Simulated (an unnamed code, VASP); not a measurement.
**Ca: VASP beside the unnamed code**

```
CELL_PARAMETERS angstrom
0.00000 4.21860 4.21860
4.21860 0.00000 4.21860
4.21860 4.21860 0.00000
ATOMIC_POSITIONS crystal
Ca 0.50000 0.50000 0.50000
Ca 0.75000 0.75000 0.75000
```

Alike in both runs: functional PBEsol; k mesh 12 × 12 × 12; occupations gaussian, width 0.1 eV; no spin polarisation.

The unnamed code relaxed the structure, and its values are those at the end. VASP's run is a single point on that final structure, the one shown.

|  | VASP | unnamed code |
| --- | --- | --- |
| version | VASP 6.6.1 | unnamed code |
| potentials or method | VASP PAW PBE potentials, release 64 (Ca_sv) | scalar-relativistic, plane waves, PAW |
| plane-wave cutoff (eV) | 520 | 420 |
| valence electrons in the cell | 20 | 20 |

```tsv
	VASP	unnamed code	unnamed code less VASP
gap on the k mesh at the Fermi level (eV)	none	none	-
pressure (GPa)	0.0	0.0	+0.01
```

VASP's potentials were made for PBE, not for PBEsol. A gap of «none» marks a metal or a gap that the smearing closes. The functional is the same, so the differences come from potentials, cutoffs and numerics.
